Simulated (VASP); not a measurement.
Ni:

```
Ni
1.0
    -1.76987   -1.76987   -3.53974
     1.76987   -1.76987    0.00000
    -1.76987   -1.76987    0.00000
Ni
2
Direct
  0.00000 0.00000 0.00000
  0.50000 0.50000 0.00000
```

Base run:

```yaml
Program: VASP 6.6.1
Functional: PBE
Potentials_or_basis: VASP PAW PBE potentials, release 64 (Ni)
Cutoff: 520 eV
k_mesh: 8 × 10 × 13
Occupations: fermi-dirac, width 0.05 eV
Spin: collinear spin
Starting_moments: "[2.0, 0.0] μB"
```

Its results: pressure -3.2 GPa; net moment 1.31 μB per cell; site moments Ni +0.67 μB.

Problem. The run is repeated on the same cell with these changes: spin from collinear spin to collinear spin, antiferromagnetic start; moments at the start from [2.0, 0.0] to [2.0, -2.0]. What comes out?

Solution. Pressure -4.4 GPa; net moment 0.00 μB per cell; site moments Ni +0.09, -0.09 μB.

Caveats: the cell stands under tension.

Timing: of two timed runs behind this (PBE single point; inputs of 2 atoms), the shorter took 3.5 min of wall time and the longer 7.2 min, on one MPI rank of Intel Xeon Platinum 8488C (Sapphire Rapids). The hosts were shared with other jobs.
